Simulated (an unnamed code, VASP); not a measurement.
# One calculation of VH2, two programs

```
CELL_PARAMETERS angstrom
0.00000 2.09818 2.09818
2.09818 0.00000 2.09818
2.09818 2.09818 0.00000
ATOMIC_POSITIONS crystal
V 0.00000 0.00000 0.00000
H 0.25000 0.25000 0.25000
H 0.75000 0.75000 0.75000
```

Alike in both runs: task single point; functional PBEsol; k mesh 18 × 18 × 18; occupations fermi-dirac, width 0.15 eV; no spin polarisation.

|  | VASP | unnamed code |
| --- | --- | --- |
| version | VASP 6.6.1 | unnamed code |
| potentials or method | VASP PAW PBE potentials, release 64 (V_sv, H) | scalar-relativistic, plane waves, PAW |
| plane-wave cutoff (eV) | 520 | 420 |
| valence electrons in the cell | 15 | 15 |

VASP gave:

* gap on the k mesh at the Fermi level (eV): none
* pressure (GPa): -3.5

Question: Which values does the unnamed code return?

Answer: gap on the k mesh at the Fermi level (eV): none; pressure (GPa): -3.6.

VASP's potentials were made for PBE, not for PBEsol. A gap of «none» marks a metal or a gap that the smearing closes. The functional is the same, so the differences come from potentials, cutoffs and numerics.

Cost of the runs:

- unnamed code: 2.7 s of wall time on 1 thread of an Arm Neoverse V1, started by `dft run input.yaml --threads 1 --pin off --max-ram 3072MiB --backend cpu --events-out ev --progress --plain --runs-dir out`.

Each time is that of a single run on a shared host, so it is rough. A run may also have computed things that aren't shown. The unnamed code was a development build. These times show the scale of the cost.
